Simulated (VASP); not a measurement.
# IrS (P1) in VASP: single point with PBE

Aim: the single point of IrS with PBE.

Program: VASP 6.6.1. These are calculated values, not measurements. Logs are shortened: lines on timing, memory, paths and dates and some standing lists are left out, and cuts for length are marked.

**1. The cell of the first run**

The typed cell holds 2 atoms: a = 3.769 Å, b = 3.756 Å, c = 3.763 Å, α = 60.21°, β = 60.57°, γ = 60.73°.

**2. Single point, PBE (atoms moved at random and the cell strained at random)**

INCAR

```
SYSTEM = IrS
ALGO = Normal
EDIFF = 1E-7
ENCUT = 520
GGA = PE
ISIF = 2
ISMEAR = 0
LASPH = .TRUE.
LCHARG = .FALSE.
LREAL = .FALSE.
LWAVE = .FALSE.
NBANDS = 14
NELM = 80
PREC = Accurate
SIGMA = 0.05
```

KPOINTS

```
k-points
0
G
  10 10 10
  0 0 0
```

POSCAR

```
IrS
1.0
   -0.0294045749      2.6691379811      2.6602642000
    2.6652656639     -0.0154633676      2.6463229927
    2.6656321487      2.6555632586     -0.0158298524
Ir S
1 1
Direct
   -0.0151772156      0.0311563077     -0.0084663162
    0.2651772156      0.2188436923      0.2584663162
```

Potentials or basis: VASP PAW PBE potentials, release 64 (Ir, S).

On the command line:

```
> cat potpaw_PBE.64/Ir/POTCAR potpaw_PBE.64/S/POTCAR > POTCAR
> mpirun -np 1 vasp_std > vasp.out
```

OUTCAR:

```text
SYSTEM = IrS
   EDIFF = 1E-7
   ENCUT = 520
   GGA = PE
   ISIF = 2
   ISMEAR = 0
   LASPH = .TRUE.
   LREAL = .FALSE.
   NELM = 80
   PREC = Accurate

 ion  position               nearest neighbor table
   1  0.985  0.031  0.992-   2 2.24   2 2.26   2 2.27   2 2.51
   2  0.265  0.219  0.258-   1 2.24   1 2.26   1 2.27   1 2.51

  LATTYP: Found a triclinic cell.
 ALAT       =     6.5308268881
 B/A-ratio  =     0.5774357018
 C/A-ratio  =     0.8207940287
 COS(alpha) =     0.0001809580
 COS(beta)  =     0.4060644832
 COS(gamma) =     0.8671880405

  Lattice vectors:

 A1 = (  -2.6659986335,  -5.3265898848,   2.6779826975)
 A2 = (  -0.0003664848,  -2.6710266262,   2.6621528451)
 A3 = (  -5.3603023875,   0.0290380901,   0.0297710597)

Analysis of symmetry for initial positions (statically):
=====================================================================
 Subroutine PRICEL returns:
 Original cell was already a primitive cell.

 Routine SETGRP: Setting up the symmetry group for a
 triclinic supercell.

 Subroutine GETGRP returns: Found  1 space group operations
 (whereof  1 operations were pure point group operations)
 out of a pool of  2 trial point group operations.

The static configuration has the point symmetry C_1 .

Analysis of symmetry for dynamics (positions and initial velocities):
=====================================================================
 Subroutine PRICEL returns:
 Original cell was already a primitive cell.

 Routine SETGRP: Setting up the symmetry group for a
 triclinic supercell.

 Subroutine GETGRP returns: Found  1 space group operations
 (whereof  1 operations were pure point group operations)
 out of a pool of  2 trial point group operations.

The dynamic configuration has the point symmetry C_1 .

 Subroutine INISYM returns: Found  1 space group operations
 (whereof  1 operations are pure point group operations),
 and found     1 'primitive' translations

----------------------------------------------------------------------------------------

                                     Primitive cell

  volume of cell :      38.0861

  direct lattice vectors                    reciprocal lattice vectors
    -0.029404575  2.669137981  2.660264200    -0.184509138  0.186322951  0.186918623
     2.665265664 -0.015463368  2.646322993     0.186597002 -0.186178697  0.188862232
     2.665632149  2.655563259 -0.015829852     0.186538869  0.188208427 -0.186774368

  length of vectors
     3.768576363  3.755916074  3.762693391     0.322022415  0.324268239  0.324197203

  position of ions in fractional coordinates (direct lattice)
     0.984822784  0.031156308  0.991533684
     0.265177216  0.218843692  0.258466316

  ion indices of the primitive-cell ions
   primitive index   ion index
                 1           1
                 2           2

----------------------------------------------------------------------------------------

 KPOINTS: k-points

Automatic generation of k-mesh.
 Grid dimensions read from file:
 generate k-points for:   10   10   10

 Generating k-lattice:

  Cartesian coordinates                     Fractional coordinates (reciprocal lattice)
    -0.018450914  0.018632295  0.018691862     0.100000000 -0.000000000 -0.000000000
     0.018659700 -0.018617870  0.018886223    -0.000000000  0.100000000 -0.000000000
     0.018653887  0.018820843 -0.018677437     0.000000000  0.000000000  0.100000000

  Length of vectors
     0.032202241  0.032426824  0.032419720

  Shift w.r.t. Gamma in fractional coordinates (k-lattice)
     0.000000000  0.000000000  0.000000000

 Subroutine IBZKPT returns following result:
 ===========================================

 Found    504 irreducible k-points:

 Following reciprocal coordinates:
            Coordinates               Weight
  0.000000  0.000000  0.000000      1.000000
  0.100000  0.000000 -0.000000      2.000000
  0.200000  0.000000 -0.000000      2.000000
  0.300000  0.000000  0.000000      2.000000
  0.400000  0.000000 -0.000000      2.000000
  0.500000  0.000000 -0.000000      1.000000
[... 16 lines left out ...]
 -0.400000  0.200000  0.000000      2.000000
 -0.300000  0.200000  0.000000      2.000000
 [... further k-points ...]
   k-points           NKPTS =    504   k-points in BZ     NKDIM =    504   number of bands    NBANDS=     14
   number of dos      NEDOS =    301   number of ions     NIONS =      2
   total plane-waves  NPLWV =  21952
   dimension x,y,z NGX =    28 NGY =   28 NGZ =   28
   dimension x,y,z NGXF=    56 NGYF=   56 NGZF=   56
   ions per type =               1   1
   NGX,Y,Z   is equivalent  to a cutoff of  12.35, 12.39, 12.37 a.u.
   NGXF,Y,Z  is equivalent  to a cutoff of  24.70, 24.79, 24.74 a.u.
 SYSTEM =  IrS
   PREC   = accura    normal or accurate (medium, high low for compatibility)
   ISTART =      0    job   : 0-new  1-cont  2-samecut
   ICHARG =      2    charge: 1-file 2-atom 10-const
   ISPIN  =      1    spin polarized calculation?
   LNONCOLLINEAR =      F non collinear calculations
   LSORBIT =      F    spin-orbit coupling
   LASPH  =      T    aspherical Exc in radial PAW
   ENCUT  =  520.0 eV  38.22 Ry    6.18 a.u.   7.01  6.98  7.00*2*pi/ulx,y,z
   NELM   =     80;   NELMIN=  2; NELMDL= -5     # of ELM steps
   EDIFF  = 0.1E-06   stopping-criterion for ELM
   LREAL  =      F    real-space projection
   EDIFFG = 0.1E-05   stopping-criterion for IOM
   NSW    =      0    number of steps for IOM
   IBRION =     -1    ionic relax: 0-MD 1-quasi-New 2-CG
   NFREE  =      0    steps in history (QN), initial steepest desc. (CG)
   ISIF   =      2    stress and relaxation
   ISYM   =      2    0-nonsym 1-usesym 2-fastsym
   POTIM  = 0.5000    time-step for ionic-motion
   TEBEG  =    0.0;   TEEND  =   0.0 temperature during run
   PSTRESS=    0.0 pullay stress
   NELECT =      15.0000    total number of electrons
   NUPDOWN=      -1.0000    fix difference up-down
   EMIN   =  10.00;   EMAX   =-10.00  energy-range for DOS
   EFERMI =   0.00;   METHOD = LEGACY
   ISMEAR =     0;   SIGMA  =   0.05  broadening in eV -4-tet -1-fermi 0-gaus
   EFERMI_NEDOS =   21; number of points for ismear=-14 and -15
   IALGO  =     38    algorithm
   IMIX   =      4    mixing-type and parameters
     AMIX     =   0.40;   BMIX     =  1.00
     AMIX_MAG =   1.60;   BMIX_MAG =  1.00
  volume/ion in A,a.u.               =      19.04       128.51
  Fermi-wavevector in a.u.,A,eV,Ry     =   1.200005  2.267681 19.592555  1.440012
  Thomas-Fermi vector in A             =   2.335853
   LORBIT       =      0    0 simple, 1 ext, 2 COOP (PROOUT), +10 PAW based schemes
   GGA     = PE    functional components
   LHFCALC =     F    Hartree Fock is set to
   AEXX    =    0.0000 exact exchange contribution
   IVDW    =     0    specifies the selected vdW correction
   LEPSILON=     F    determine dielectric tensor
   LRPA    =     F    only Hartree local field effects (RPA)
 non-spin polarized calculation
 Gauss-broadening in eV      SIGMA  =   0.05
  energy-cutoff  :      520.00
  volume of cell :       38.09
 maximum number of plane-waves:      1039
   NGX = 13   NGY = 13   NGZ = 13

 number of electron      14.9999999 magnetization

 Free energy of the ion-electron system (eV)
  ---------------------------------------------------
  ext. energy  EPLUGINS =         0.00000000
  ---------------------------------------------------
  free energy    TOTEN  =       -12.58224830 eV

  energy without entropy =      -12.57994201  energy(sigma->0) =      -12.58109516

 E-fermi :   6.4202     XC(G=0): -10.8176

 val. band max:        6.4201045453   @ k =  -0.4000   0.1000   0.4000
 cond. band min:       6.4202635545   @ k =   0.5000   0.3000   0.5000
 fundamental gap:      0.0001590092
 Fermi energy:         6.4201542191

 k-point     1 :       0.0000    0.0000    0.0000
  band No.  band energies     occupation
      1      -9.3511      2.00000
      2      -0.4613      2.00000
      3      -0.3741      2.00000
      4       0.4535      2.00000
      5       3.7503      2.00000
      6       3.7644      2.00000
      7       6.9631      0.00000
      8       8.6222      0.00000
      9       9.6873      0.00000
     10       9.7862      0.00000
     11      13.1373      0.00000
     12      13.3665      0.00000
     13      14.0491      0.00000
     14      19.1672      0.00000

 k-point     2 :       0.1000    0.0000   -0.0000
  band No.  band energies     occupation
      1      -9.2675      2.00000
      2      -0.5468      2.00000
      3      -0.2935      2.00000
      4       0.4804      2.00000
      5       3.7093      2.00000
      6       3.7262      2.00000
      7       7.1371      0.00000
      8       8.5005      0.00000
      9       9.3829      0.00000
     10       9.4443      0.00000
     11      12.9782      0.00000
     12      13.5919      0.00000
     13      14.0702      0.00000
     14      18.9610      0.00000

 k-point     3 :       0.2000    0.0000   -0.0000
  band No.  band energies     occupation
      1      -9.0418      2.00000
      2      -0.7303      2.00000
      3      -0.0750      2.00000
      4       0.5462      2.00000
      5       3.6264      2.00000
      6       3.6965      2.00000
      7       6.9077      0.00000
      8       7.9631      0.00000
      9       8.6965      0.00000
     10       9.3828      0.00000
     11      12.7712      0.00000
     12      14.1382      0.00000
     13      14.2171      0.00000
     14      18.5748      0.00000

 k-point     4 :       0.3000    0.0000    0.0000
  band No.  band energies     occupation
      1      -8.7479      2.00000
      2      -0.8664      2.00000
      3       0.2077      2.00000
      4       0.6035      2.00000
      5       3.6007      2.00000
      6       3.8013      2.00000
      7       5.5432      2.00000
      8       7.7512      0.00000
      9       7.7926      0.00000
     10       9.7417      0.00000
     11      13.0471      0.00000
     12      14.3259      0.00000
     13      14.8996      0.00000
     14      18.5434      0.00000

 k-point     5 :       0.4000    0.0000   -0.0000
  band No.  band energies     occupation
      1      -8.4972      2.00000
      2      -0.8821      2.00000
      3       0.4421      2.00000
      4       0.6248      2.00000
      5       3.6918      2.00000
      6       3.9748      2.00000
      7       4.4197      2.00000
      8       6.9685      0.00000
      9       7.3734      0.00000
     10       9.9080      0.00000
     11      13.9436      0.00000
[... 276 lines left out ...]
 k-point    22 :       0.5000    0.2000   -0.0000
  band No.  band energies     occupation
      1      -8.3108      2.00000
      2      -0.8109      2.00000
      3       0.6230      2.00000
      4       0.6676      2.00000
      5       3.3262      2.00000
      6       3.9119      2.00000
      7       4.1428      2.00000
      8       6.3688      1.85340
      9       7.0239      0.00000
     10      11.2730      0.00000
     11      12.9265      0.00000
     12      15.0532      0.00000
     13      15.7779      0.00000
     14      18.1785      0.00000

 k-point    23 :      -0.4000    0.2000    0.0000
  band No.  band energies     occupation
      1      -8.3129      2.00000
      2      -0.7065      2.00000
      3       0.3992      2.00000
      4       0.5864      2.00000
      5       3.4633      2.00000
      6       3.6802      2.00000
      7       4.5848      2.00000
      8       6.5251      0.00300
      9       6.8244      0.00000
     10      11.1477      0.00000
     11      13.0509      0.00000
     12      15.1961      0.00000
     13      15.5528      0.00000
     14      18.4420      0.00000

 k-point    24 :      -0.3000    0.2000    0.0000
  band No.  band energies     occupation
      1      -8.4735      2.00000
      2      -0.7195      2.00000
      3       0.2749      2.00000
      4       0.3367      2.00000
      5       3.5183      2.00000
      6       4.0301      2.00000
      7       5.1301      2.00000
      8       6.3712      1.83371
      9       7.6633      0.00000
     10      10.9994      0.00000
     11      12.7620      0.00000
     12      14.3960      0.00000
     13      15.1635      0.00000
     14      18.6638      0.00000

 [... further k-points ...]

------------------------ aborting loop because EDIFF is reached ----------------------------------------

  FORCE on cell =-STRESS in cart. coord.  units (eV):
  Direction    XX          YY          ZZ          XY          YZ          ZX
  --------------------------------------------------------------------------------------
  -------------------------------------------------------------------------------------
  Total       -0.6865088     -0.7403505     -0.5027728      0.6144080      0.9113197     -0.8386588
  in kB      -28.8795335    -31.1445062    -21.1502669     25.8464524     38.3367116    -35.2800657
  external PRESSURE =     -27.0581022 kB  Pullay stress =       0.0000000 kB

 VOLUME and BASIS-vectors are now :
 -----------------------------------------------------------------------------
  energy-cutoff  :      520.00
  volume of cell :       38.09
      direct lattice vectors                 reciprocal lattice vectors
    -0.029404575  2.669137981  2.660264200    -0.184509138  0.186322951  0.186918623
     2.665265664 -0.015463368  2.646322993     0.186597002 -0.186178697  0.188862232
     2.665632149  2.655563259 -0.015829852     0.186538869  0.188208427 -0.186774368

 POSITION                                       TOTAL-FORCE (eV/Angst)
 -----------------------------------------------------------------------------------
      2.69715      5.26123      2.68664        -0.946440      0.832922     -0.633701
      1.26446      1.39078      1.28048         0.946440     -0.832922      0.633701
 -----------------------------------------------------------------------------------
    total drift:                               -0.000074     -0.000056     -0.000029

  FREE ENERGIE OF THE ION-ELECTRON SYSTEM (eV)
  ---------------------------------------------------
  free  energy   TOTEN  =       -12.5822483039 eV

  energy  without entropy=      -12.5799420108  energy(sigma->0) =      -12.58109516
```

It took 1.7 min on 1 thread of Intel Xeon 6975P-C (Granite Rapids), shared host; peak memory 0.39 GiB.

Results:

| Property | Result |
| --- | --- |
| Free energy | -12.5822 eV |
| Pressure | -2.7 GPa |
| Largest force | 1.411 eV/Å |
| Band gap on the k mesh | zero (an odd number of electrons rules out a gap without spin polarisation) |

Forces in eV/Å, atoms in the order of the input:
```
Ir  -0.946  0.833 -0.634
S    0.946 -0.833  0.634
```

Stress tensor (GPa, compression positive):
```
-2.89  2.58 -3.53
 2.58 -3.11  3.83
-3.53  3.83 -2.12
```

Levels at points of the mesh, in eV from the Fermi level:
```csv
k point,band 6,band 7,band 8,band 9,band 10,band 11
"(0.00, 0.00, 0.00)",-2.66,0.54,2.20,3.27,3.37,6.72
"(0.50, 0.00, 0.00)",-2.63,-2.13,0.19,0.73,3.50,7.96
"(0.00, 0.50, 0.00)",-2.18,-1.46,1.62,1.78,2.83,7.72
"(0.50, 0.50, 0.00)",-2.00,-1.95,-1.19,-0.90,5.39,6.09
"(0.00, 0.00, 0.50)",-2.50,-1.99,0.32,0.91,3.38,7.83
"(0.50, 0.00, 0.50)",-2.04,-1.95,-1.24,-0.89,5.42,6.14
"(0.00, 0.50, 0.50)",-2.05,-1.94,-1.27,-0.84,5.46,6.15
"(0.50, 0.50, 0.50)",-2.50,-1.99,0.26,0.89,3.34,7.77
```

Caveat: the cell differs from its parent crystal (atoms moved at random and the cell strained at random); spin-orbit coupling is left out, which moves the levels of the heavy elements; forces of over 1 eV/Å act on the atoms, so gaps and moduli don't describe the material at rest.
